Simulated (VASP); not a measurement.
The system is BP.

```
B P
1.0
     0.00000    2.15542    2.15542
     2.15542    0.00000    2.15542
     2.15542    2.15542    0.00000
B P
1 1
Direct
  0.00000 0.00000 0.00000
  0.50000 0.50000 0.50000
```

Base run:

* Program: VASP 6.6.1
* Functional: PBE
* Potentials or basis: VASP PAW PBE potentials, release 64 (B, P)
* Cutoff: 500 eV
* k mesh: 8 × 8 × 8, shifted
* Occupations: fermi-dirac, width 0.02 eV
* Spin: no spin polarisation

Its results: band gap on the k mesh zero (bands 4 and 5 overlap by 3.48 eV); pressure 1.6 GPa.

Q: The run is repeated on the same cell with these changes: k mesh from 8 × 8 × 8, shifted to 8 × 8 × 8, through Γ. What comes out?

A: Band gap on the k mesh zero (bands 4 and 5 overlap by 4.11 eV); pressure -0.4 GPa.

Caveats: the structure was generated, so it needn't be the stable form of BP.

Of two timed runs behind this (PBE single point; inputs of 2 atoms), the shorter took 57 s of wall time and the longer 3.4 min, on one MPI rank of Intel Xeon 8259CL. Launch command: `mpirun -np 1 vasp_std > vasp.out`. The hosts were shared with other jobs.
